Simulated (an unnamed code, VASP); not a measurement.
**NaCl in VASP and in the unnamed code**

```xyz
2
Lattice="0.0000 2.9359 2.9359 2.9359 0.0000 2.9359 2.9359 2.9359 0.0000" Properties=species:S:1:pos:R:3 pbc="T T T"
Na    0.0000    0.0000    0.0000
Cl    2.9359    2.9359    2.9359
```

Alike in both runs: task single point; functional LDA; k mesh 8 × 8 × 8; occupations gaussian, width 0.02 eV; no spin polarisation.

|  | VASP | unnamed code |
| --- | --- | --- |
| version | VASP 6.6.1 | unnamed code |
| potentials or method | VASP PAW LDA potentials, release 64 (Na_pv, Cl) | scalar-relativistic, plane waves, PAW |
| plane-wave cutoff (eV) | 500 | 420 |
| valence electrons in the cell | 14 | 16 |

|  | VASP | unnamed code | unnamed code less VASP |
| --- | --- | --- | --- |
| gap on the k mesh at the Fermi level (eV) | 4.29 | 4.28 | -0.005 |
| least direct gap on the mesh (eV) | 4.29 | 4.28 | -0.005 |
| pressure (GPa) | -4.2 | -4.2 | +0.05 |

LDA's correlation is that of Perdew and Zunger in VASP and of Perdew and Wang (1992) in the unnamed code. VASP's potentials hold 14 valence electrons a cell and the unnamed code's 16, so a difference there can come from the potentials and not from the codes.

How long it took:

- unnamed code: 1.8 s of wall time on 1 thread (processor not recorded), started by `dft run input.yaml --threads 1 --pin off --max-ram 1331MiB --backend cpu --events-out ev --progress --plain --runs-dir out`.

Each time is that of a single run on a shared host, so it is rough. A time includes anything else that the run computed. The unnamed code was a development build. These times show the scale of the cost.
